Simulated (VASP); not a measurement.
## Al2O3: single point with PBEsol

The system is Al2O3.

```
CELL_PARAMETERS angstrom
1.58705 0.91628 5.31163
-1.58705 0.91628 5.31163
0.00000 -1.83257 5.31163
ATOMIC_POSITIONS crystal
Al 0.80707 0.80707 0.80707
Al 0.30672 0.30672 0.30672
O 0.97179 0.97179 0.97179
O 0.41789 0.41789 0.41789
O 0.19354 0.19354 0.19354
```

```json
{
 "Program": "VASP 6.6.1",
 "Task": "single point",
 "Functional": "PBEsol",
 "Potentials or basis": "VASP PAW PBE potentials, release 64 (Al, O)",
 "Cutoff": "600 eV",
 "k mesh": "9 × 9 × 9",
 "Occupations": "gaussian, width 0.05 eV",
 "Spin": "no spin polarisation"
}
```

```json
{
  "Pressure": "-3.7 GPa",
  "Largest force": "1.281 eV/Å",
  "Band gap on the k mesh": "3.40 eV"
}
```

Forces in eV/Å, atoms in the order of the input:
```
Al   0.000  0.000  0.650
Al   0.000  0.000 -0.481
O    0.000  0.000 -0.171
O    0.000  0.000  1.281
O    0.000  0.000 -1.279
```

Stress tensor (GPa, compression positive):
```
-17.67   0.00   0.00
  0.00 -17.67   0.00
  0.00   0.00  24.26
```

Levels at points of the mesh, in eV from the valence-band top:
```csv
k point,band 8,band 9,band 10,band 11,band 12,band 13,band 14,band 15,band 16,band 17
"(0.00, 0.00, 0.00)",-2.55,-2.55,-1.41,-1.41,0.00,3.40,7.20,7.54,11.17,11.17
```

Wall time 5 min on 1 thread of Intel Xeon 8259CL, with other jobs on the host, peak memory 0.34 GiB.

Caveat: the cell stands under tension; the PAW data sets were made with another functional, which shifts forces and pressure a little; an odd mesh through Γ misses points on the zone boundary, where band edges can lie.
